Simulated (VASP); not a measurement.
# CSO in VASP: a series of runs

The runs below take CSO through single point, with r2SCAN+D3(BJ).

Program: VASP 6.6.1. These are calculated values, not measurements. Logs are shortened: lines on timing, memory, paths and dates and some standing lists are left out, and cuts for length are marked.

### Step 1. The cell of the first run

The cell holds a disordered packing, 24 atoms: a = 8.664 Å, b = 8.824 Å, c = 8.758 Å, α = 90.00°, β = 90.00°, γ = 90.00°.

### Step 2. Single point, r2SCAN+D3(BJ)

Input file POSCAR:

```
CSO
1.0
    8.6643530000      0.0000000000      0.0000000000
    0.0000000000      8.8242480000      0.0000000000
    0.0000000000      0.0000000000      8.7583850000
O C S
8 8 8
Direct
    0.8151791599     -0.0133835767      0.0209627688
    0.5285218642      0.4970508535     -0.0234061417
    0.4397096933      0.8765732785      0.5145354994
    0.2544102254      0.3695499039      0.7676072701
    0.2531752804      0.4933111581      0.1519800740
    0.6091972476      0.1358642685      0.7118892353
    1.0636801155      0.5452589274      0.8711880101
    0.4801512588      0.2422869348      0.2635759903
    0.8296637960      0.0092132497      0.1551313399
    0.6043844243      0.5563760221      0.0718511461
    0.3884306191      0.8380770803      0.6347517265
    0.2479238784      0.2969318179      0.6512844548
    0.1777397574      0.5479107115      0.2462554455
    0.6033226024      0.2612573899      0.6758780300
    0.9862709887      0.4458510232      0.9027463397
    0.4302571698      0.1829391014      0.1529163196
    0.8382391622      0.0209536269      0.3305518084
    0.7313183108      0.6223306507      0.1802615437
    0.2956712405      0.8204665145      0.7901342542
    0.2119604314      0.2144432024      0.4992358751
    0.0604776837      0.5962207771      0.3805838633
    0.5960052643      0.4311415545      0.6455413869
    0.9064727626      0.2911862858      0.9393512617
    0.3775123197      0.1025016523     -0.0041103468
```

Input file INCAR.step1:

```
SYSTEM = CSO
PREC = Accurate
ENCUT = 580
ISMEAR = -1
SIGMA = 0.02
LREAL = .FALSE.
LASPH = .TRUE.
NELM = 120
NBANDS = 82
GGA = PE
ALGO = Normal
EDIFF = 1E-5
LWAVE = .TRUE.
LCHARG = .FALSE.
GGA_COMPAT = .FALSE.
```

Input file INCAR.step2:

```
SYSTEM = CSO
PREC = Accurate
ENCUT = 580
EDIFF = 1E-6
ISMEAR = -1
SIGMA = 0.02
LREAL = .FALSE.
LASPH = .TRUE.
NELM = 120
ALGO = Normal
ISIF = 2
LWAVE = .FALSE.
LCHARG = .TRUE.
METAGGA = R2SCAN
LMIXTAU = .TRUE.
IVDW = 12
VDW_S6 = 1.0
VDW_S8 = 0.78981345
VDW_A1 = 0.49484001
VDW_A2 = 5.73083694
LELF = .TRUE.
LVHAR = .TRUE.
NBANDS = 82
ISTART = 1
GGA_COMPAT = .FALSE.
```

Input file KPOINTS:

```
regular mesh
0
G
  1 1 1
  0 0 0
```

Potentials or basis: VASP PAW PBE potentials, release 64 (O, C, S).

On the command line:

```bash
$ cat potpaw_PBE.64/O/POTCAR potpaw_PBE.64/C/POTCAR potpaw_PBE.64/S/POTCAR > POTCAR
$ cp INCAR.step1 INCAR
$ mpirun -np 1 vasp_gam > vasp.out
$ cp INCAR.step2 INCAR
$ mpirun -np 1 vasp_gam > vasp.out
```

OUTCAR:

```text
SYSTEM = CSO
   PREC = Accurate
   ENCUT = 580
   EDIFF = 1E-6
   ISMEAR = -1
   LREAL = .FALSE.
   LASPH = .TRUE.
   NELM = 120
   ISIF = 2
   METAGGA = R2SCAN
   IVDW = 12
   ISTART = 1
 IVDW          = 12

 ion  position               nearest neighbor table
   1  0.815  0.987  0.021-   9 1.20
   2  0.529  0.497  0.977-  10 1.18
   3  0.440  0.877  0.515-  11 1.19
   4  0.254  0.370  0.768-  12 1.20
   5  0.253  0.493  0.152-  13 1.16
   6  0.609  0.136  0.712-  14 1.15
   7  0.064  0.545  0.871-  15 1.14
   8  0.480  0.242  0.264-  16 1.18
   9  0.830  0.009  0.155-   1 1.20  17 1.54
  10  0.604  0.556  0.072-   2 1.18  18 1.57
  11  0.388  0.838  0.635-   3 1.19  19 1.59
  12  0.248  0.297  0.651-   4 1.20  20 1.55
  13  0.178  0.548  0.246-   5 1.16  21 1.61
  14  0.603  0.261  0.676-   6 1.15  22 1.52
  15  0.986  0.446  0.903-   7 1.14  23 1.56
  16  0.430  0.183  0.153-   8 1.18  24 1.61
  17  0.838  0.021  0.331-   9 1.54
  18  0.731  0.622  0.180-  10 1.57
  19  0.296  0.820  0.790-  11 1.59
  20  0.212  0.214  0.499-  12 1.55
  21  0.060  0.596  0.381-  13 1.61
  22  0.596  0.431  0.646-  14 1.52
  23  0.906  0.291  0.939-  15 1.56
  24  0.378  0.103  0.996-  16 1.61

  LATTYP: Found a simple orthorhombic cell.
 ALAT       =     8.6643530000
 B/A-ratio  =     1.0108527434
 C/A-ratio  =     1.0184543497

  Lattice vectors:

 A1 = (  -8.6643530000,   0.0000000000,   0.0000000000)
 A2 = (   0.0000000000,   0.0000000000,   8.7583850000)
 A3 = (   0.0000000000,   8.8242480000,   0.0000000000)

Analysis of symmetry for initial positions (statically):
=====================================================================
 Subroutine PRICEL returns:
 Original cell was already a primitive cell.

 Routine SETGRP: Setting up the symmetry group for a
 simple orthorhombic supercell.

 Subroutine GETGRP returns: Found  1 space group operations
 (whereof  1 operations were pure point group operations)
 out of a pool of  8 trial point group operations.

The static configuration has the point symmetry C_1 .

Analysis of symmetry for dynamics (positions and initial velocities):
=====================================================================
 Subroutine PRICEL returns:
[... 122 lines left out ...]
   ICHARG =      0    charge: 1-file 2-atom 10-const
   ISPIN  =      1    spin polarized calculation?
   LNONCOLLINEAR =      F non collinear calculations
   LSORBIT =      F    spin-orbit coupling
   LASPH  =      T    aspherical Exc in radial PAW
   ENCUT  =  580.0 eV  42.63 Ry    6.53 a.u.  17.01 17.33 17.20*2*pi/ulx,y,z
   NELM   =    120;   NELMIN=  2; NELMDL=  0     # of ELM steps
   EDIFF  = 0.1E-05   stopping-criterion for ELM
   LREAL  =      F    real-space projection
[... 7 lines left out ...]
   TEBEG  =    0.0;   TEEND  =   0.0 temperature during run
   PSTRESS=    0.0 pullay stress
   NELECT =     128.0000    total number of electrons
   NUPDOWN=      -1.0000    fix difference up-down
   EMIN   =  10.00;   EMAX   =-10.00  energy-range for DOS
   EFERMI =   0.00;   METHOD = LEGACY
   ISMEAR =    -1;   SIGMA  =   0.02  broadening in eV -4-tet -1-fermi 0-gaus
   EFERMI_NEDOS =   21; number of points for ismear=-14 and -15
   IALGO  =     38    algorithm
   IMIX   =      4    mixing-type and parameters
     AMIX     =   0.40;   BMIX     =  1.00
     AMIX_MAG =   1.60;   BMIX_MAG =  1.00
  volume/ion in A,a.u.               =      27.90       188.29
  Fermi-wavevector in a.u.,A,eV,Ry     =   0.943045  1.782096 12.100110  0.889333
  Thomas-Fermi vector in A             =   2.070713
   LORBIT       =      0    0 simple, 1 ext, 2 COOP (PROOUT), +10 PAW based schemes
   METAGGA = R2SCAN    functional components
   LHFCALC =     F    Hartree Fock is set to
   AEXX    =    0.0000 exact exchange contribution
   IVDW    =    12    specifies the selected vdW correction
   LEPSILON=     F    determine dielectric tensor
   LRPA    =     F    only Hartree local field effects (RPA)
 non-spin polarized calculation
  energy-cutoff  :      580.00
  volume of cell :      669.63
 maximum number of plane-waves:     10618
 NGX is ok and might be reduce to    70
   NGX = 35   NGY = 35   NGZ = 35

 number of electron     127.9999998 magnetization

 Free energy of the ion-electron system (eV)
  ---------------------------------------------------
  ext. energy  EPLUGINS =         0.00000000
  ---------------------------------------------------
  free energy    TOTEN  =      -201.85070658 eV

  energy without entropy =     -201.85070658  energy(sigma->0) =     -201.85070658

 E-fermi :  -2.6250     XC(G=0):  -6.4377

 val. band max:       -3.1072559055   @ k =   0.0000   0.0000   0.0000
 cond. band min:       1.6832905098   @ k =   0.0000   0.0000   0.0000
 fundamental gap:      4.7905464154
 Fermi energy:        -2.6249907340

 k-point     1 :       0.0000    0.0000    0.0000
  band No.  band energies     occupation
      1     -26.4368      2.00000
      2     -26.3441      2.00000
      3     -26.0185      2.00000
      4     -25.6816      2.00000
      5     -25.5016      2.00000
      6     -25.4983      2.00000
[... 68 lines left out ...]
     75       2.3577      0.00000
     76       2.4386      0.00000
 [bands above 76 left out]

------------------------ aborting loop because EDIFF is reached ----------------------------------------

 Edisp (eV)   -0.98601

 E8    (eV) :    -0.2287

  FORCE on cell =-STRESS in cart. coord.  units (eV):
  Direction    XX          YY          ZZ          XY          YZ          ZX
  --------------------------------------------------------------------------------------
  -------------------------------------------------------------------------------------
  Total      -1.43975     3.49323   -15.39177    -0.53957    -5.93495    -1.00106
  in kB      -3.44476     8.35795   -36.82656    -1.29099   -14.20005    -2.39515
  external pressure =      -10.64 kB  Pullay stress =        0.00 kB

 VOLUME and BASIS-vectors are now :
 -----------------------------------------------------------------------------
  energy-cutoff  :      580.00
  volume of cell :      669.63
      direct lattice vectors                 reciprocal lattice vectors
     8.664353000  0.000000000  0.000000000     0.115415427  0.000000000  0.000000000
     0.000000000  8.824248000  0.000000000     0.000000000  0.113324104  0.000000000
     0.000000000  0.000000000  8.758385000     0.000000000  0.000000000  0.114176301

 POSITION                                       TOTAL-FORCE (eV/Angst)
 -----------------------------------------------------------------------------------
      7.06300      8.70615      0.18360         0.419969      0.624309      2.579288
      4.57930      4.38610      8.55338         0.510204      0.927572      1.569127
      3.80980      7.73510      4.50650        -0.403681     -1.293149      2.025390
      2.20430      3.26100      6.72300         0.650644     -2.253321     -2.941627
      2.19360      4.35310      1.33110         0.470949      0.233945     -0.380716
      5.27830      1.19890      6.23500         0.073116     -1.939442      0.119395
[... 16 lines left out ...]
      7.85400      2.56950      8.22720        -0.196973      0.472604     -0.027789
      3.27090      0.90450      8.72239         0.607300      1.190874      2.633462
 -----------------------------------------------------------------------------------
    total drift:                               -0.000989     -0.000902      0.000686

  FREE ENERGIE OF THE ION-ELECTRON SYSTEM (eV)
  ---------------------------------------------------
  free  energy   TOTEN  =      -202.8367179871 eV

  energy  without entropy=     -202.8367179871  energy(sigma->0) =     -202.83671799
```

OUTCAR.step1:

```text
SYSTEM = CSO
   PREC = Accurate
   ENCUT = 580
   ISMEAR = -1
   LREAL = .FALSE.
   LASPH = .TRUE.
   NELM = 120
[... 347 lines left out ...]
      5.27830      1.19890      6.23500         0.140187     -2.734859      0.364176
[... 16 lines left out ...]
      7.85400      2.56950      8.22720        -0.332604      0.156758      0.036641
      3.27090      0.90450      8.72239         0.476707      0.958238      2.282583
 -----------------------------------------------------------------------------------
    total drift:                                0.000474     -0.001102     -0.002388

  FREE ENERGIE OF THE ION-ELECTRON SYSTEM (eV)
  ---------------------------------------------------
  free  energy   TOTEN  =      -157.3716338443 eV

  energy  without entropy=     -157.3716338442  energy(sigma->0) =     -157.37163384
```

OSZICAR.step1:

```text
N       E                     dE             d eps       ncg     rms          rms(c)
DAV:   1     0.129012637923E+04    0.12901E+04   -0.67403E+04   164   0.152E+03
DAV:   2    -0.759231347220E+01   -0.12977E+04   -0.12470E+04   222   0.320E+02
DAV:   3    -0.162894249407E+03   -0.15530E+03   -0.15385E+03   192   0.122E+02
DAV:   4    -0.167490945785E+03   -0.45967E+01   -0.45432E+01   208   0.228E+01
DAV:   5    -0.167608899426E+03   -0.11795E+00   -0.11707E+00   224   0.355E+00    0.460E+01
DAV:   6    -0.158705313030E+03    0.89036E+01   -0.28572E+01   200   0.248E+01    0.231E+01
DAV:   7    -0.157581127876E+03    0.11242E+01   -0.39447E+00   184   0.110E+01    0.151E+01
DAV:   8    -0.157505806880E+03    0.75321E-01   -0.30029E+00   192   0.499E+00    0.262E+00
DAV:   9    -0.157371370189E+03    0.13444E+00   -0.34158E-01   192   0.279E+00    0.141E+00
DAV:  10    -0.157372628941E+03   -0.12588E-02   -0.11868E-01   200   0.110E+00    0.855E-01
DAV:  11    -0.157372450981E+03    0.17796E-03   -0.95321E-03   184   0.373E-01    0.336E-01
DAV:  12    -0.157371921435E+03    0.52955E-03   -0.13908E-03   200   0.173E-01    0.158E-01
DAV:  13    -0.157371805333E+03    0.11610E-03   -0.11142E-03   168   0.117E-01    0.665E-02
DAV:  14    -0.157371748123E+03    0.57210E-04   -0.93974E-05   216   0.452E-02    0.448E-02
DAV:  15    -0.157371660448E+03    0.87675E-04   -0.44526E-05   184   0.341E-02    0.293E-02
DAV:  16    -0.157371635923E+03    0.24524E-04   -0.40822E-05   176   0.304E-02    0.176E-02
DAV:  17    -0.157371633844E+03    0.20790E-05   -0.10112E-05   104   0.126E-02
   1 F= -.15737163E+03 E0= -.15737163E+03  d E =-.838268E-11
```

Wall time 11 min (1 thread of Intel Xeon 8481C, shared host); peak memory 0.78 GiB.

What came out:

* Free energy: -202.8367 eV
* Pressure: -1.1 GPa
* Largest force: 3.762 eV/Å
* Dispersion energy per atom: -0.041 eV

Forces in eV/Å, atoms in the order of the input:
```
O    0.420  0.624  2.579
O    0.510  0.928  1.569
O   -0.404 -1.293  2.025
O    0.651 -2.253 -2.942
O    0.471  0.234 -0.381
O    0.073 -1.939  0.119
O    0.761  2.998 -0.407
O   -0.721 -0.768 -1.354
C   -0.626 -1.106 -2.714
C    0.212 -0.873 -1.391
C   -0.705  1.588 -0.779
C   -0.865  2.017  2.541
C   -2.161  0.043  2.249
C    0.134  0.653  0.258
C   -1.050 -2.929  0.625
C    0.306 -0.270 -1.056
S    0.146  0.299  0.252
S   -0.831 -0.047 -0.083
S    1.096 -0.492 -1.509
S    0.296 -0.224  0.229
S    1.717 -0.194 -1.651
S    0.158  1.340 -0.787
S   -0.197  0.473 -0.028
S    0.607  1.191  2.633
```

Levels at points of the mesh, in eV from the Fermi level:
| k point | band 62 | band 63 | band 64 | band 65 | band 66 | band 67 |
| --- | --- | --- | --- | --- | --- | --- |
| (0.00, 0.00, 0.00) | -0.67 | -0.51 | -0.48 | 4.31 | 4.35 | 4.41 |

Caveat: the k points lie up to 0.73 Å⁻¹ apart; the atoms stand as in a frame of molecular dynamics; the PAW data sets were made with another functional, which shifts forces and pressure a little.

### Step 3. Single point, r2SCAN+D3(BJ)

This run uses another cell than the first one, of 30.43 Å³/atom.

Input file POSCAR:

```
CSO
1.0
    9.0057580000      0.0000000000      0.0000000000
    0.0000000000      9.0057580000      0.0000000000
    0.0000000000      0.0000000000      9.0057580000
O C S
8 8 8
Direct
    0.8194535096     -0.0191655161      0.0317352520
    0.5291836623      0.4912079583     -0.0086056054
    0.4270490058      0.8509333695      0.5287283980
    0.2867498771      0.3781913749      0.7242699615
    0.2538820164      0.4949722167      0.1746660303
    0.5801732625      0.1800625777      0.6937450462
    1.0469635093      0.5599861777      0.8754732250
    0.4614936355      0.2633315263      0.2296752811
    0.8289252276     -0.0041417946      0.1580766439
    0.6111978581      0.5551448307      0.0674013226
    0.3695191454      0.8260159778      0.6393020998
    0.2350274125      0.2942783939      0.6398461962
    0.1629957190      0.5243201072      0.2708045231
    0.6059900788      0.3083027547      0.6774665719
    0.9762531927      0.4448931450      0.8932951563
    0.4388192532      0.1878686947      0.1283290091
    0.8345660632      0.0153790497      0.3304774568
    0.7008405067      0.6163501173      0.2091772841
    0.3123779253      0.7889396984      0.8024976909
    0.1960967639      0.1787523049      0.5102180183
    0.0593287095      0.5819832156      0.4005548450
    0.6479743293      0.4653467260      0.6177270142
    0.9184457322      0.2803428651      0.9206887416
    0.3924267119      0.0724869578      0.0026871697
```

Input file INCAR.step1:

```
SYSTEM = CSO
ALGO = Normal
EDIFF = 1E-5
ENCUT = 580
GGA = PE
GGA_COMPAT = .FALSE.
ISMEAR = -1
LASPH = .TRUE.
LCHARG = .FALSE.
LREAL = .FALSE.
LWAVE = .TRUE.
NBANDS = 82
NELM = 120
PREC = Accurate
SIGMA = 0.02
```

Input file INCAR.step2:

```
SYSTEM = CSO
ALGO = Normal
EDIFF = 1E-6
ENCUT = 580
GGA_COMPAT = .FALSE.
ISIF = 2
ISMEAR = -1
ISTART = 1
IVDW = 12
LASPH = .TRUE.
LCHARG = .FALSE.
LMIXTAU = .TRUE.
LREAL = .FALSE.
LWAVE = .FALSE.
METAGGA = R2SCAN
NBANDS = 82
NELM = 120
PREC = Accurate
SIGMA = 0.02
VDW_A1 = 0.49484001
VDW_A2 = 5.73083694
VDW_S6 = 1.0
VDW_S8 = 0.78981345
```

Input file KPOINTS:

```
k-points
0
G
  1 1 1
  0 0 0
```

Potentials or basis: VASP PAW PBE potentials, release 64 (O, C, S).

On the command line:

```bash
$ cat potpaw_PBE.64/O/POTCAR potpaw_PBE.64/C/POTCAR potpaw_PBE.64/S/POTCAR > POTCAR
$ cp INCAR.step1 INCAR
$ mpirun -np 1 vasp_gam > vasp.out
$ cp INCAR.step2 INCAR
$ mpirun -np 1 vasp_gam > vasp.out
```

Wall time 9.5 min (1 thread of Intel Xeon (Emerald Rapids), shared host); peak memory 0.83 GiB.

The run converged. Its results:

```yaml
Free_energy: -202.8567 eV
Pressure: -2.1 GPa
Largest_force: 5.162 eV/Å
Dispersion_energy_per_atom: -0.037 eV
```

Forces in eV/Å, atoms in the order of the input:
```
O    0.000 -0.251 -1.858
O    0.141  0.172 -1.098
O    0.585  0.429 -2.186
O   -0.750 -0.234 -0.001
O   -3.428  0.727  3.173
O    0.212  1.940  0.467
O   -3.268 -3.951  0.597
O    0.587  0.661  0.541
C   -0.121  0.159  2.411
C    0.510  0.105  3.106
C   -0.726 -0.777  3.791
C    0.689 -1.122 -1.653
C    2.571  0.128 -1.930
C    0.051 -1.813 -1.177
C    3.034  2.190 -0.209
C   -1.106 -1.814 -1.294
S    0.076  0.007 -0.499
S   -0.678 -0.315 -2.101
S    0.156  0.184 -1.791
S    0.022  1.279  1.685
S    0.800 -0.728 -1.195
S   -0.180 -0.069  0.570
S    0.178  1.842 -0.345
S    0.645  1.252  0.999
```

Stress tensor (GPa, compression positive):
```
-1.61 -0.82  0.53
-0.82 -2.75 -0.59
 0.53 -0.59 -1.94
```

Levels at points of the mesh, in eV from the Fermi level:
```csv
k point,band 60,band 61,band 62,band 63,band 64,band 65,band 66,band 67,band 68,band 69
"(0.00, 0.00, 0.00)",-0.76,-0.73,-0.67,-0.62,-0.57,4.05,4.09,4.27,4.33,4.36
```

Caveat: the k points lie up to 0.70 Å⁻¹ apart; the PAW data sets were made with another functional, which shifts forces and pressure a little.

(Continued in part 2 of 2.)
